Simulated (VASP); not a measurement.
# Ni (Pm-3m) in VASP: a series of runs, part 2 of 2

VASP 6.6.1.

### 4 Single point, PBEsol, collinear spin, ferromagnetic start (11.93 Å³/atom)

This run uses another cell than the first one, of 11.93 Å³/atom.

INCAR

```
SYSTEM = Ni
PREC = Accurate ; ENCUT = 520
EDIFF = 1E-7 ; ISMEAR = -1
SIGMA = 0.05 ; LREAL = .False.
LASPH = .True. ; NELM = 150
ALGO = Normal ; ISIF = 2
LWAVE = .False. ; LCHARG = .True.
ISPIN = 2 ; MAGMOM = 0.527 0.527
LORBIT = 11 ; LMAXMIX = 4
GGA = PS ; LELF = .True.
LVHAR = .True. ; NBANDS = 21
```

KPOINTS

```
Automatic mesh
0
Gamma
  13 13 13
  0 0 0
```

POSCAR

```
Ni
1.0
    0.0000000000      2.2848331583      2.2848331583
    2.2848331583      0.0000000000      2.2848331583
    2.2848331583      2.2848331583      0.0000000000
Ni
2
Direct
    0.0000000000      0.0000000000      0.0000000000
    0.5000000000      0.5000000000      0.5000000000
```

Potentials or basis: VASP PAW PBE potentials, release 64 (Ni).

The run is started by

```
> cat potpaw_PBE.64/Ni/POTCAR > POTCAR
> mpirun -np 1 vasp_std > vasp.out
```

OUTCAR:

```text
SYSTEM = Ni
   PREC = Accurate
   ENCUT = 520
   EDIFF = 1E-7
   ISMEAR = -1
   LREAL = .False.
   LASPH = .True.
   NELM = 150
   ISIF = 2
   ISPIN = 2
   LORBIT = 11
   GGA = PS

 ion  position               nearest neighbor table
   1  0.000  0.000  0.000-   2 2.28   2 2.28   2 2.28   2 2.28   2 2.28   2 2.28
   2  0.500  0.500  0.500-   1 2.28   1 2.28   1 2.28   1 2.28   1 2.28   1 2.28

  LATTYP: Found a face centered cubic cell.
 ALAT       =     4.5696663166

  Lattice vectors:

 A1 = (   0.0000000000,   2.2848331583,   2.2848331583)
 A2 = (   2.2848331583,   0.0000000000,   2.2848331583)
 A3 = (   2.2848331583,   2.2848331583,   0.0000000000)

Analysis of symmetry for initial positions (statically):
=====================================================================
 Subroutine PRICEL returns following result:

  LATTYP: Found a simple cubic cell.
 ALAT       =     2.2848331583
[... 12 lines left out ...]
 Subroutine GETGRP returns: Found 48 space group operations
 (whereof 48 operations were pure point group operations)
 out of a pool of 48 trial point group operations.

The static configuration has the point symmetry O_h .

Analysis of symmetry for dynamics (positions and initial velocities):
=====================================================================
 Subroutine PRICEL returns following result:

  LATTYP: Found a simple cubic cell.
 ALAT       =     2.2848331583
[... 12 lines left out ...]
 Subroutine GETGRP returns: Found 48 space group operations
 (whereof 48 operations were pure point group operations)
 out of a pool of 48 trial point group operations.

The dynamic configuration has the point symmetry O_h .

Analysis of structural, dynamic, and magnetic symmetry:
=====================================================================
 Subroutine PRICEL returns following result:

  LATTYP: Found a simple cubic cell.
 ALAT       =     2.2848331583
[... 12 lines left out ...]
 Subroutine GETGRP returns: Found 48 space group operations
 (whereof 48 operations were pure point group operations)
[... 141 lines left out ...]
  ext. energy  EPLUGINS =         0.00000000
  ---------------------------------------------------
  free energy    TOTEN  =       -10.76956983 eV

  energy without entropy =      -10.74034229  energy(sigma->0) =      -10.75495606

 E-fermi :   7.9704     XC(G=0): -12.8055

 val. band max:        7.9696982329   @ k =   0.2308   0.0000   0.0000
 cond. band min:       7.9756128036   @ k =  -0.2308   0.0769   0.0000
 fundamental gap:      0.0059145707
 Fermi energy:         7.9704477152

 spin component 1

 k-point     1 :       0.0000    0.0000    0.0000
  band No.  band energies     occupation
      1      -0.4126      1.00000
      2       4.1345      1.00000
      3       4.1345      1.00000
      4       4.4851      1.00000
      5       4.4851      1.00000
      6       4.4851      1.00000
[... 565 lines left out ...]
     20      35.0513      0.00000
     21      35.3241      0.00000

 [... further k-points ...]

 spin component 2

 k-point     1 :       0.0000    0.0000    0.0000
  band No.  band energies     occupation
      1      -0.3734      1.00000
      2       4.5377      1.00000
      3       4.5377      1.00000
      4       4.9538      1.00000
      5       4.9538      1.00000
      6       4.9538      1.00000
[... 565 lines left out ...]
     20      35.1375      0.00000
     21      35.4032      0.00000

 [... further k-points ...]

------------------------ aborting loop because EDIFF is reached ----------------------------------------

  FORCE on cell =-STRESS in cart. coord.  units (eV):
  Direction    XX          YY          ZZ          XY          YZ          ZX
  --------------------------------------------------------------------------------------
  -------------------------------------------------------------------------------------
  Total        0.1155878      0.1155878      0.1155878     -0.0000000      0.0000000     -0.0000000
  in kB        7.7629912      7.7629912      7.7629912     -0.0000000      0.0000000     -0.0000000
  external PRESSURE =       7.7629912 kB  Pullay stress =       0.0000000 kB

 VOLUME and BASIS-vectors are now :
 -----------------------------------------------------------------------------
  energy-cutoff  :      520.00
  volume of cell :       23.86
      direct lattice vectors                 reciprocal lattice vectors
     0.000000000  2.284833158  2.284833158    -0.218834359  0.218834359  0.218834359
     2.284833158  0.000000000  2.284833158     0.218834359 -0.218834359  0.218834359
     2.284833158  2.284833158  0.000000000     0.218834359  0.218834359 -0.218834359

 POSITION                                       TOTAL-FORCE (eV/Angst)
 -----------------------------------------------------------------------------------
      0.00000      0.00000      0.00000        -0.000000      0.000000     -0.000000
      2.28483      2.28483      2.28483         0.000000     -0.000000      0.000000
 -----------------------------------------------------------------------------------
    total drift:                                0.000000     -0.000000      0.000000

  FREE ENERGIE OF THE ION-ELECTRON SYSTEM (eV)
  ---------------------------------------------------
  free  energy   TOTEN  =       -10.7695698252 eV

  energy  without entropy=      -10.7403422909  energy(sigma->0) =      -10.75495606

 total charge

# of ion       s       p       d       tot
------------------------------------------
    1        0.534   0.429   8.374   9.337
    2        0.534   0.429   8.374   9.337
--------------------------------------------------
tot          1.067   0.859  16.747  18.673

 magnetization (x)

# of ion       s       p       d       tot
------------------------------------------
    1        0.001  -0.000   0.510   0.510
    2        0.001  -0.000   0.510   0.510
--------------------------------------------------
tot          0.002  -0.001   1.020   1.021
```

OSZICAR:

```text
N       E                     dE             d eps       ncg     rms          rms(c)
DAV:   1     0.968953480194E+02    0.96895E+02   -0.85920E+03  7624   0.127E+03
DAV:   2    -0.692194644582E+01   -0.10382E+03   -0.95986E+02  7211   0.230E+02
DAV:   3    -0.125773249662E+02   -0.56554E+01   -0.54257E+01  7992   0.619E+01
DAV:   4    -0.126553561420E+02   -0.78031E-01   -0.77952E-01  8106   0.685E+00
DAV:   5    -0.126576624038E+02   -0.23063E-02   -0.23061E-02  7956   0.117E+00    0.131E+01
DAV:   6    -0.115403598294E+02    0.11173E+01   -0.78792E+00  8234   0.562E+01    0.879E+00
DAV:   7    -0.107990095841E+02    0.74135E+00   -0.20546E+00  8302   0.242E+01    0.244E+00
DAV:   8    -0.107745844630E+02    0.24425E-01   -0.13972E-02  9632   0.124E+00    0.113E+00
DAV:   9    -0.107705908032E+02    0.39937E-02   -0.10410E-03 10143   0.381E-01    0.370E-01
DAV:  10    -0.107696337298E+02    0.95707E-03   -0.21974E-04 10479   0.204E-01    0.824E-02
DAV:  11    -0.107695738458E+02    0.59884E-04   -0.34772E-05  9097   0.548E-02    0.345E-02
DAV:  12    -0.107695701698E+02    0.36760E-05   -0.57085E-06 10456   0.320E-02    0.115E-02
DAV:  13    -0.107695697759E+02    0.39395E-06   -0.57482E-07  7814   0.686E-03    0.607E-03
DAV:  14    -0.107695699915E+02   -0.21565E-06   -0.63048E-08  5077   0.432E-03    0.256E-03
DAV:  15    -0.107695698426E+02    0.14897E-06   -0.30971E-08  3913   0.270E-03    0.113E-03
DAV:  16    -0.107695698252E+02    0.17351E-07   -0.66716E-09  3878   0.104E-03
   1 F= -.10769570E+02 E0= -.10754956E+02  d E =-.292275E-01  mag=     1.0188
```

It took 33 s on 1 thread of Intel Xeon 6975P-C (Granite Rapids), shared host; peak memory 0.18 GiB.

What came out:

| Item | Value |
| --- | --- |
| Free energy | -10.7696 eV |
| Pressure | 0.8 GPa |
| Net moment | 1.02 μB per cell |
| Site moments | Ni +0.51 μB |
| Valence electrons inside the program's atomic spheres | Ni 9.34 |

Levels at points of the mesh, in eV from the Fermi level:
Spin up:
| k point | band 6 | band 7 | band 8 | band 9 | band 10 | band 11 | band 12 | band 13 | band 14 | band 15 |
| --- | --- | --- | --- | --- | --- | --- | --- | --- | --- | --- |
| (0.00, 0.00, 0.00) | -3.49 | -0.32 | -0.32 | -0.32 | 0.54 | 0.54 | 12.20 | 12.20 | 12.20 | 14.00 |
Spin down:
```
           k point  band 7  band 8  band 9  band 10  band 11  band 12
(0.00, 0.00, 0.00)    0.30    0.30    0.30     1.06     1.06    12.30
```

Caveat: the PAW data sets were made with another functional, which shifts forces and pressure a little.

### 5 Single point, PBEsol, collinear spin, ferromagnetic start (12.41 Å³/atom)

This run uses another cell than the first one, of 12.41 Å³/atom.

INCAR

```
SYSTEM = Ni
  PREC = Accurate
  ENCUT = 520
  EDIFF = 1E-6
  ISMEAR = -1
  SIGMA = 0.05
  LREAL = .False.
  LASPH = .True.
  NELM = 150
  ALGO = Normal
  ISIF = 2
  LWAVE = .False.
  LCHARG = .False.
  ISPIN = 2
  MAGMOM = 0.527 0.527
  LORBIT = 11
  LMAXMIX = 4
  GGA = PS
  NBANDS = 21
```

KPOINTS

```
regular mesh
0
Gamma
  13 13 13
  0 0 0
```

POSCAR

```
Ni
1.0
    0.0000000000      2.3149002005      2.3149002005
    2.3149002005      0.0000000000      2.3149002005
    2.3149002005      2.3149002005      0.0000000000
Ni
2
Direct
    0.0000000000      0.0000000000      0.0000000000
    0.5000000000      0.5000000000      0.5000000000
```

The run is started by

```
> cat potpaw_PBE.64/Ni/POTCAR > POTCAR
> mpirun -np 1 vasp_std > vasp.out
```

It took 26 s on 1 thread of Intel Xeon 6975P-C (Granite Rapids), shared host; peak memory 0.18 GiB.

It converged, with:

```
Free energy                                           : -10.7557 eV
Pressure                                              : -5.2 GPa
Net moment                                            : 1.09 μB per cell
Site moments                                          : Ni +0.55 μB
Valence electrons inside the program's atomic spheres : Ni 9.27
```

Levels at points of the mesh, in eV from the Fermi level:
Spin up:
| k point | band 7 | band 8 | band 9 | band 10 | band 11 | band 12 | band 13 | band 14 |
| --- | --- | --- | --- | --- | --- | --- | --- | --- |
| (0.00, 0.00, 0.00) | -0.36 | -0.36 | -0.36 | 0.45 | 0.45 | 11.82 | 11.82 | 11.82 |
Spin down:
```
           k point  band 5  band 6  band 7  band 8  band 9  band 10  band 11  band 12  band 13  band 14
(0.00, 0.00, 0.00)   -2.83   -2.83    0.29    0.29    0.29     1.02     1.02    11.92    11.92    11.92
```

Caveat: the cell stands under tension; the PAW data sets were made with another functional, which shifts forces and pressure a little.

### 6 Single point, PBEsol, collinear spin, ferromagnetic start (12.88 Å³/atom)

This run uses another cell than the first one, of 12.88 Å³/atom.

INCAR

```
PREC = Accurate
ENCUT = 520
EDIFF = 1E-7
ISMEAR = -1
SIGMA = 0.05
LREAL = False
LASPH = True
NELM = 150
ALGO = Normal
ISIF = 2
LWAVE = False
LCHARG = False
ISPIN = 2
MAGMOM = 0.527 0.527
LORBIT = 11
LMAXMIX = 4
GGA = PS
NBANDS = 21
```

KPOINTS

```
regular mesh
0
Gamma
  13 13 13
```

POSCAR

```
Ni
1.0
    0.0000000000      2.3442058457      2.3442058457
    2.3442058457      0.0000000000      2.3442058457
    2.3442058457      2.3442058457      0.0000000000
Ni
2
Direct
    0.0000000000      0.0000000000      0.0000000000
    0.5000000000      0.5000000000      0.5000000000
```

Potentials or basis: VASP PAW PBE potentials, release 64 (Ni).

The run is started by

```
> cat potpaw_PBE.64/Ni/POTCAR > POTCAR
> mpirun -np 1 vasp_std > vasp.out
```

Run time: 63 s. Hardware: 1 thread of Intel Xeon 6975P-C (Granite Rapids), shared host; peak memory 0.21 GiB.

It converged, with:

```
Free energy                                           : -10.7102 eV
Pressure                                              : -9.9 GPa
Net moment                                            : 1.17 μB per cell
Site moments                                          : Ni +0.59 μB
Valence electrons inside the program's atomic spheres : Ni 9.22
```

Levels at points of the mesh, in eV from the Fermi level:
Spin up:
```tsv
k point	band 8	band 9	band 10	band 11	band 12	band 13	band 14	band 15
(0.00, 0.00, 0.00)	-0.40	-0.40	0.36	0.36	11.47	11.47	11.47	13.77
```
Spin down:
```tsv
k point	band 6	band 7	band 8	band 9	band 10	band 11	band 12	band 13
(0.00, 0.00, 0.00)	-2.67	0.29	0.29	0.29	0.98	0.98	11.57	11.57
```

Caveat: the cell stands under tension; the PAW data sets were made with another functional, which shifts forces and pressure a little.

### 7 The runs side by side

```csv
cell,gap on the mesh (eV),pressure (GPa),moment (μB)
"a = 3.143 Å, angles 60.0°, 2 atoms",none,18.0,0.91
"a = 3.188 Å, angles 60.0°, 2 atoms",none,8.3,0.96
"a = 3.231 Å, angles 60.0°, 2 atoms",none,0.8,1.02
"a = 3.274 Å, angles 60.0°, 2 atoms",none,-5.2,1.09
"a = 3.315 Å, angles 60.0°, 2 atoms",none,-9.9,1.17
```

Alike in all rows: task single point; level PBEsol; potentials or basis VASP PAW PBE potentials, release 64 (Ni); spin collinear, ferromagnetic start; k mesh 13 × 13 × 13; cutoff (eV) 520; smearing fermi-dirac 0.05 eV.

Caveats: the PAW data sets were made with another functional, which shifts forces and pressure a little; the cell stands under pressure (at least some runs); the cell stands under tension (at least some runs).

Absolute energies hang on the potentials; compare differences alone.
